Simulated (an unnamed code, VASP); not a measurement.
# ZnO: VASP beside the unnamed code

The input POSCAR:

```
ZnO
1.0
    3.2493100000      0.0000000000      0.0000000000
   -1.6246500000      2.8139800000      0.0000000000
    0.0000000000      0.0000000000      5.2057100000
Zn O
2 2
Direct
    0.3311889694      0.6803000000      0.4958100000
    0.6714600000      0.3401200000      0.0058500000
    0.6568700000      0.3352300000      0.3892800000
    0.3302000000      0.6481400000      0.8765900000
```

The input INCAR.step1:

```
SYSTEM = ZnO
PREC = Accurate ; ENCUT = 520
ISMEAR = 0 ; SIGMA = 0.01
LREAL = .FALSE. ; LASPH = .TRUE.
NELM = 100 ; NBANDS = 26
GGA = PE ; ALGO = Normal
EDIFF = 1E-4 ; LWAVE = .TRUE.
LCHARG = .FALSE.
```

The input INCAR.step2:

```
SYSTEM = ZnO
PREC = Accurate ; ENCUT = 520
EDIFF = 1E-6 ; ISMEAR = 0
SIGMA = 0.01 ; LREAL = .FALSE.
LASPH = .TRUE. ; NELM = 100
ALGO = Normal ; ISIF = 2
LWAVE = .FALSE. ; LCHARG = .FALSE.
METAGGA = R2SCAN ; LMIXTAU = .TRUE.
NBANDS = 26 ; ISTART = 1
```

KPOINTS

```
Automatic mesh
0
G
  6 6 4
  0 0 0
```

Input for the unnamed code:

```yaml
crystal:
  lattice:
    - [3.24931, 0.0, 0.0]
    - [-1.62465, 2.81398, 0.0]
    - [0.0, 0.0, 5.20571]
  atoms:
    - { symbol: Zn, position: [0.33118896941196746, 0.6803, 0.49581] }
    - { symbol: Zn, position: [0.67146, 0.34012, 0.00585] }
    - { symbol: O, position: [0.65687, 0.33523, 0.38928] }
    - { symbol: O, position: [0.3302, 0.64814, 0.87659] }
basis:
  ecutwfc: 650.0
  xc_grid: 2
kpoints:
  mp_grid:
    grid: [6, 6, 4]
hamiltonian:
  xc: r2scan
scf:
  convergence:
    dr2_threshold: 1.0e-09
  occupations:
    method: fixed
output:
  forces: true
  stress: true
```

Alike in both runs: task single point; functional r2SCAN; k mesh 6 × 6 × 4; no spin polarisation.

|  | VASP | unnamed code |
| --- | --- | --- |
| version | VASP 6.6.1 | unnamed code |
| potentials or method | VASP PAW PBE potentials, release 64 (Zn, O), cutoff 520 eV | plane waves, PAW |
| occupations | gaussian, width 0.01 eV | fixed |
| valence electrons in the cell | 36 | 36 |

```csv
,VASP,unnamed code,unnamed code less VASP
pressure (GPa),0.1,-0.9,-1.01
"traceless stress, the component that is largest in VASP (GPa)",-1.42,-1.34,+0.079
rms of the force components (eV/Å),0.321,0.312,-0.0095
```

VASP's potentials were made for PBE, not for r2SCAN. Atom by atom the forces differ by 0.015 eV/Å (rms over components). The unnamed code's warnings: stress scf threshold loose.
